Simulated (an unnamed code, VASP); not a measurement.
# One calculation of SnPd3, two programs

```
CELL_PARAMETERS angstrom
5.56878 0.00000 0.00000
-2.78439 4.82271 0.00000
0.00000 0.00000 23.09377
ATOMIC_POSITIONS crystal
Pd 0.49955 0.50045 0.30548
Pd 0.49955 0.99909 0.30548
Pd 0.00091 0.50045 0.30548
Pd 0.16650 0.83350 0.40205
Pd 0.16650 0.33301 0.40205
Pd 0.66699 0.83350 0.40205
Pd 0.83333 0.16667 0.50000
Pd 0.83333 0.66667 0.50000
Pd 0.33333 0.16667 0.50000
Pd 0.50016 0.49984 0.59795
Pd 0.50016 0.00033 0.59795
Pd 0.99967 0.49984 0.59795
Pd 0.16712 0.83288 0.69452
Pd 0.16712 0.33424 0.69452
Pd 0.66576 0.83288 0.69452
Sn 0.00000 0.00000 0.30341
Sn 0.66667 0.33333 0.40152
Sn 0.33333 0.66667 0.50000
Sn 0.00000 0.00000 0.59848
Sn 0.66667 0.33333 0.69659
```

Alike in both runs: functional LDA; k mesh 6 × 6 × 1; occupations methfessel-paxton of order 1, width 0.1 eV; no spin polarisation.

The unnamed code relaxed the structure, and its values are those at the end. VASP's run is a single point on that final structure, the one shown.

```csv
,VASP,unnamed code
version,VASP 6.6.1,unnamed code
potentials or method,"VASP PAW LDA potentials, release 64 (Pd, Sn_d)","scalar-relativistic, plane waves, PAW"
plane-wave cutoff (eV),400,420
valence electrons in the cell,220,340
```

The unnamed code gave:

| Quantity | Value |
| --- | --- |
| gap on the k mesh at the Fermi level (eV) | none |
| rms of the force components (eV/Å) | 0.003 |

Task: Which values does VASP return?

Result: gap on the k mesh at the Fermi level (eV): none; rms of the force components (eV/Å): 0.014.

The unnamed code warns that its potentials were made for another functional, while VASP's fit it. LDA's correlation is that of Perdew and Zunger in VASP and of Perdew and Wang (1992) in the unnamed code. A gap of «none» marks a metal or a gap that the smearing closes. VASP's potentials hold 220 valence electrons a cell and the unnamed code's 340, so a difference there can come from the potentials and not from the codes. The unnamed code's warnings: structure snapped to symmetry.

Cost of the runs:

|  | unnamed code | VASP |
| --- | --- | --- |
| wall time | 40 s | not given |
| run on | 4 threads | 1 core |
| processor | Intel Xeon 6975P-C (Granite Rapids) | virtual AMD Turin |
| launch command | `dft run input.yaml --threads 4 --pin off --max-ram 12288MiB --backend cpu --events-out ev --progress --plain --runs-dir out` | `mpirun -np 1 vasp_std > vasp.out` |

Each time is that of a single run on a host shared with other jobs, which can slow it. The unnamed code's time covers its whole relaxation, of 3 steps. The unnamed code was a development build.
